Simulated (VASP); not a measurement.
ZrS, 2 atoms in the cell. Symmetry: Fm-3m, No. 225, cubic system. Conventional cell: a = 5.136 Å, b = 5.136 Å, c = 5.136 Å, α = 90.00°, β = 90.00°, γ = 90.00°. Zr (site symmetry m-3m) has 6 S at 2.57 Å within 3.4 Å. Within 3.4 Å of S (site symmetry m-3m) lie 6 Zr at 2.57 Å. 

| Quantity | Value |
| --- | --- |
| Program | VASP 6.6.1 |
| Task | single point |
| Functional | LDA |
| Potentials or basis | VASP PAW LDA potentials, release 64 (Zr_sv, S) |
| Cutoff | 500 eV |
| k mesh | 14 × 14 × 14 |
| Occupations | fermi-dirac, width 0.15 eV |
| Spin | no spin polarisation |
| Dipole correction | no |
| Further INCAR settings | ALGO = Normal; EDIFF = 1e-06; NBANDS = 16 |

Potentials or basis: VASP PAW LDA potentials, release 64 (Zr_sv, S).

The run is started by

```sh
$ cat potpaw_LDA.64/Zr_sv/POTCAR potpaw_LDA.64/S/POTCAR > POTCAR
$ mpirun -np 1 vasp_std > vasp.out
```

Hardware: 1 thread of Intel(R) Xeon(R) Processor (Emerald Rapids), with other jobs on the host.

Task: How long does it take, and how much memory?

Result: It took 33 s on 1 thread of Intel(R) Xeon(R) Processor (Emerald Rapids), on a shared host, peak memory 0.18 GiB. Counts: scf iterations 12, k points 104.
